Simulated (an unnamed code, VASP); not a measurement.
**Two plane-wave programs on Ru**

```xyz
2
Lattice="2.7370 0.0000 0.0000 -1.3685 2.3703 0.0000 0.0000 0.0000 4.3057" Properties=species:S:1:pos:R:3 pbc="T T T"
Ru    0.0000    1.5802    1.0764
Ru    1.3685    0.7901    3.2293
```

Alike in both runs: functional RPBE; k mesh 13 × 13 × 8; occupations fermi-dirac, width 0.05 eV; collinear spin.

The unnamed code relaxed the structure, and its values are those at the end. VASP's run is a single point on that final structure, the one shown.

```csv
,VASP,unnamed code
version,VASP 6.6.1,unnamed code
potentials or method,"VASP PAW PBE potentials, release 64 (Ru_pv)","plane waves (420 eV) with PAW, scalar-relativistic"
plane-wave cutoff (eV),520,420
valence electrons in the cell,28,32
```

The unnamed code gave:

| Item | Value |
| --- | --- |
| pressure (GPa) | 0.0 |
| net moment per atom (μB) | 0.00 |

**Question.** Estimate VASP's values.

**Answer.** Pressure (GPa): -0.1; net moment per atom (μB): 0.00.

VASP's potentials were made for PBE, not for RPBE. VASP's potentials hold 28 valence electrons a cell and the unnamed code's 32, so a difference there can come from the potentials and not from the codes. The unnamed code's warnings: seeded moment not kept.
